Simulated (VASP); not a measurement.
Set up this calculation in VASP 6.6.1, as the native input.

```yaml
Task: electric field gradients
Functional: PBE
Potentials_or_basis: VASP PAW PBE potentials, release 64 (Mo_sv)
Cutoff: 520 eV
k_mesh: 11 × 11 × 11
Occupations: fermi-dirac, width 0.05 eV
Spin: no spin polarisation
Dipole_correction: no
Further_INCAR_settings: ALGO = Normal; EDIFF = 1e-08; NBANDS = 21
```

The structure of Mo lies in POSCAR:

```
Mo
1.0
    0.0000000000      2.8906669747      2.8906669747
    2.8906669747      0.0000000000      2.8906669747
    2.8906669747      2.8906669747      0.0000000000
Mo
2
Direct
    0.0000000000      0.0000000000      0.0000000000
    0.2500000000      0.2500000000      0.2500000000
```

This isn't the form of Mo at room conditions, which is bcc.

The input as run:

INCAR

```
ALGO = Normal
EDIFF = 1E-8
ENCUT = 520
GGA = PE
ISIF = 2
ISMEAR = -1
LASPH = T
LCHARG = F
LEFG = T
LREAL = F
LWAVE = F
NBANDS = 21
NELM = 60
PREC = Accurate
SIGMA = 0.05
```

KPOINTS

```
k-points
0
Gamma
  11 11 11
```

Potentials or basis: VASP PAW PBE potentials, release 64 (Mo_sv).

Run with:

```console
$ cat potpaw_PBE.64/Mo_sv/POTCAR > POTCAR
$ mpirun -np 1 vasp_std > vasp.out
```

It gave:

| Item | Value |
| --- | --- |
| Pressure | -4.4 GPa |
| Band gap on the k mesh | zero (bands 14 and 15 overlap by 0.47 eV) |
| Largest electric field gradient by atom | zero within the noise of the run |

Caveat: the cell stands under tension.

Wall time 82 s on 1 thread of Intel Xeon 8259CL (shared host), peak memory 0.19 GiB.
